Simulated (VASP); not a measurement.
Here is a VASP 6.6.1 calculation.

INCAR

```
SYSTEM = PbS
ALGO     = Normal         ! electronic algorithm
EDIFF    = 1E-6           ! SCF threshold, eV
ENCUT    = 500            ! plane-wave cutoff, eV
GGA      = PE             ! functional
GGA_COMPAT= .FALSE.      
ISIF     = 2              ! what is computed and relaxed
ISMEAR   = 0              ! smearing method
LASPH    = .TRUE.         ! aspherical terms in the spheres
LCHARG   = .TRUE.         ! write CHGCAR
LELF     = .TRUE.         ! ELF
LREAL    = .FALSE.        ! projectors in reciprocal space
LVHAR    = .TRUE.       
LWAVE    = .FALSE.        ! write WAVECAR
NBANDS   = 17             ! bands
NELM     = 120            ! most SCF steps
PREC     = Accurate       ! precision mode
SIGMA    = 0.026000000000000002 ! smearing width, eV
```

File KPOINTS:

```
k-points
0
G
  8 8 7
  0 0 0
```

The input POSCAR:

```
PbS
1.0
    4.0896976867      0.0000000000      0.0000000000
   -2.0448488433      3.5417820905      0.0000000000
    0.0000000000      0.0000000000      3.7881670000
Pb S
1 1
Direct
    0.0000000000      0.0000000000      0.0000000000
    0.6666666667      0.3333333333      0.5000000000
```

Potentials or basis: VASP PAW PBE potentials, release 64 (Pb_d, S).

Launch:

```console
$ cat potpaw_PBE.64/Pb_d/POTCAR potpaw_PBE.64/S/POTCAR > POTCAR
$ mpirun -np 1 vasp_std > vasp.out
```

(1) Estimate the pressure.

(2) What does it give for the band gap on the k mesh?

## Answers

(1) 0.0 GPa.

(2) 0.21 eV (least direct gap 1.65 eV).

Caveat: spin-orbit coupling is left out, which moves the levels of the heavy elements.

Time and hardware: the PBE single point behind this (2 atoms in its input) took 23 s on one MPI rank of AMD EPYC 7R13 (Zen 3). The host was shared, so the time is rough.
